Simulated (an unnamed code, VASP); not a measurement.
Two plane-wave programs on Ge

POSCAR

```
Ge
1.0
    0.0000000000      2.8287700000      2.8994892500
    2.8287700000      0.0000000000      2.8994892500
    2.8287700000      2.8287700000      0.0000000000
Ge
2
Direct
    0.5000000000      0.5000000000      0.5000000000
    0.7500000000      0.7500000000      0.7500000000
```

File INCAR.step1:

```
SYSTEM = Ge
  PREC = Accurate
  ENCUT = 520
  ISMEAR = 0
  SIGMA = 0.05
  LREAL = .False.
  LASPH = .True.
  NELM = 80
  NBANDS = 21
  GGA = PE
  ALGO = Normal
  EDIFF = 1E-4
  LWAVE = .True.
  LCHARG = .False.
```

INCAR.step2

```
SYSTEM = Ge
  PREC = Accurate
  ENCUT = 520
  EDIFF = 1E-6
  ISMEAR = 0
  SIGMA = 0.05
  LREAL = .False.
  LASPH = .True.
  NELM = 80
  ALGO = Normal
  ISIF = 2
  LWAVE = .False.
  LCHARG = .False.
  METAGGA = R2SCAN
  LMIXTAU = .True.
  NBANDS = 21
  ISTART = 1
```

File KPOINTS:

```
regular mesh
0
Gamma
  10 10 10
  0 0 0
```

Input for the unnamed code:

```yaml
crystal:
  lattice:
    - [0.0, 2.82877, 2.89948925]
    - [2.82877, 0.0, 2.89948925]
    - [2.82877, 2.82877, 0.0]
  atoms:
    - { symbol: Ge, position: [0.5, 0.5, 0.5] }
    - { symbol: Ge, position: [0.75, 0.75, 0.75] }
basis:
  ecutwfc: 500
kpoints:
  mp_grid: { grid: [10, 10, 10] }
hamiltonian:
  xc: r2scan
scf:
  occupations: { method: gaussian, width: 0.05 }
output:
  forces: true
  stress: true
  eigenvalues: true
```

Change from the starting cell: strain +0.000 along x and y, +0.025 along z, atoms carried along.

Alike in both runs: task single point; functional r2SCAN; k mesh 10 × 10 × 10; occupations gaussian, width 0.05 eV; no spin polarisation.

|  | VASP | unnamed code |
| --- | --- | --- |
| version | VASP 6.6.1 | unnamed code |
| potentials or method | VASP PAW PBE potentials, release 64 (Ge_d) | scalar-relativistic, plane waves, PAW |
| plane-wave cutoff (eV) | 520 | 500 |
| valence electrons in the cell | 28 | 28 |

```csv
,VASP,unnamed code,unnamed code less VASP
gap on the k mesh at the Fermi level (eV),0.09,0.13,+0.037
least direct gap on the mesh (eV),0.09,0.13,+0.037
pressure (GPa),-1.0,-1.1,-0.06
"traceless stress, the component that is largest in VASP (GPa)",-1.37,-1.40,-0.025
```

VASP's potentials were made for PBE, not for r2SCAN. The functional is the same, so the differences come from potentials, cutoffs and numerics.

Cost of the runs:

- unnamed code: 5.5 s of wall time on 1 thread of an Intel Xeon 6975P-C (Granite Rapids), started by `dft run input.yaml --threads 1 --pin off --max-ram 2560MiB --backend cpu --events-out ev --progress --plain --runs-dir out`.

Each run was timed once on a shared host, so it is rough. A run may also have computed things that aren't shown. The unnamed code was a development build.
